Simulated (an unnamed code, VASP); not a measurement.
# ZrAl5N6 in VASP and in the unnamed code

```xyz
12
Lattice="3.3304 0.0000 0.0000 0.0000 3.3304 0.0000 0.0000 0.0000 14.1297" Properties=species:S:1:pos:R:3 pbc="T T T"
Zr    0.0000    0.0000    0.0000
Al    0.0000    0.0000    9.4198
Al    1.6652    1.6652   11.7748
Al    1.6652    1.6652    2.3550
Al    0.0000    0.0000    4.7099
Al    1.6652    1.6652    7.0649
N     0.0000    0.0000   11.7748
N     1.6652    1.6652    0.0000
N     0.0000    0.0000    2.3550
N     1.6652    1.6652    4.7099
N     0.0000    0.0000    7.0649
N     1.6652    1.6652    9.4198
```

Alike in both runs: task relaxation of cell and atoms; functional PBE; k mesh 6 × 6 × 2; occupations gaussian, width 0.1 eV; no spin polarisation.

```csv
,VASP,unnamed code
version,VASP 6.6.1,unnamed code
potentials or method,"VASP PAW PBE potentials, release 64 (Zr_sv, Al, N), cutoff 600 eV","scalar-relativistic, plane waves, PAW"
valence electrons in the cell,57,57
```

|  | VASP | unnamed code | unnamed code less VASP |
| --- | --- | --- | --- |
| gap on the k mesh at the Fermi level, each at its own relaxed structure (eV) | none | none | - |
| relaxed volume (Å³/atom) | 9.33 | 9.34 | +0.015 |
| relaxed length of the cell vector where the two differ most in proportion (Å) | 12.536 | 12.551 | +0.0155 |

A gap of «none» marks a metal or a gap that the smearing closes.

Noted on VASP's run: the volume moved by over 15 %.

Run times:

- unnamed code: 180 s of wall time on 1 thread of an Intel Xeon at 2.5 GHz (Skylake/Cascade Lake), started by `dft run input.yaml --threads 1 --pin off --max-ram 2560MiB --backend cpu --events-out ev --progress --plain --runs-dir out`.

Each run was timed once on a host shared with other jobs, which can slow it. The unnamed code's time covers its whole relaxation, of 10 steps. The unnamed code was a development build. These times show the scale of the cost.
